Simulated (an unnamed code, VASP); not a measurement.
# Two plane-wave programs on WSeS

Contents of INCAR:

```
PREC = Accurate ; ENCUT = 400
EDIFF = 1E-6 ; ISMEAR = 0
SIGMA = 0.04 ; LREAL = F
LASPH = T ; NELM = 120
ALGO = Normal ; ISIF = 2
LWAVE = F ; LCHARG = F
LDIPOL = T ; IDIPOL = 3
DIPOL = 0.5 0.5 0.620 ; GGA = CA
NBANDS = 20 ; GGA_COMPAT = F
NELMDL = -8
```

The input KPOINTS:

```
regular mesh
0
Gamma
  12 12 1
```

The input POSCAR:

```
WSeS
1.0
    3.2296401448      0.0000000000      0.0000000000
   -1.6148200724      2.7969504105      0.0000000000
    0.0000000000      0.0000000000     24.3200000000
S W Se
1 1 1
Direct
    0.0000000000      0.0000000000      0.5552389148
    0.3333333333      0.6666666667      0.6171962447
    0.0000000000      0.0000000000      0.6864491793
```

Input for the unnamed code:

```yaml
crystal:
  lattice:
    - [3.2296401448, 0.0, 0.0]
    - [-1.6148200724, 2.7969504105, 0.0]
    - [0.0, 0.0, 24.32]
  atoms:
    - { symbol: S, position: [0.0, 0.0, 0.5552389148] }
    - { symbol: W, position: [0.3333333333, 0.6666666667, 0.6171962447] }
    - { symbol: Se, position: [0.0, 0.0, 0.6864491793] }
basis:
  ecutwfc: 420
kpoints:
  mp_grid: { grid: [12, 12, 1] }
hamiltonian:
  xc: lda
  pseudopotentials: { kind: paw, paw: { folder: soft_1 } }
scf:
  occupations: { method: gaussian, width: 0.04 }
  n_extra_bands: 7
  max_iter: 160
output:
  forces: true
  eigenvalues: true
  write_density: true
  write_potential: true
  elf: true
  volumetric_format: npy
efield:
  axis: 3
  dipole_correction: true
```

Alike in both runs: task single point; functional LDA; k mesh 12 × 12 × 1; occupations gaussian, width 0.04 eV; no spin polarisation.

```csv
,VASP,unnamed code
version,VASP 6.6.1,unnamed code
potentials or method,"VASP PAW LDA potentials, release 64 (S, W_sv, Se), cutoff 400 eV","scalar-relativistic, plane waves, PAW"
valence electrons in the cell,26,36
```

|  | VASP | unnamed code | unnamed code less VASP |
| --- | --- | --- | --- |
| gap on the k mesh at the Fermi level (eV) | 1.67 | 1.66 | -0.009 |
| least direct gap on the mesh (eV) | 1.70 | 1.69 | -0.006 |
| rms of the force components (eV/Å) | 0.045 | 0.042 | -0.0037 |

The unnamed code warns that its potentials were made for another functional, while VASP's fit it. LDA's correlation is that of Perdew and Zunger in VASP and of Perdew and Wang (1992) in the unnamed code. Atom by atom the forces differ by 0.042 eV/Å (rms over components). VASP's potentials hold 26 valence electrons a cell and the unnamed code's 36, so a difference there can come from the potentials and not from the codes. The unnamed code's warnings: xc potential rough in thin density.

Neither program's run includes spin-orbit coupling.

Cost of the runs:

|  | unnamed code | VASP |
| --- | --- | --- |
| wall time | 11 s | not given |
| run on | 2 threads | 1 core |
| processor | Intel Xeon Platinum 8259CL (Skylake/Cascade Lake) | Intel Xeon Platinum 8375C (Ice Lake) |
| launch command | `dft run input.yaml --threads 2 --pin off --max-ram 5120MiB --backend cpu --events-out ev --progress --plain --runs-dir out` | `mpirun -np 1 vasp_std > vasp.out` |

Each time is that of a single run on a shared host, so it is rough. A run may also have computed things that aren't shown. The unnamed code was a development build. These times show the scale of the cost.
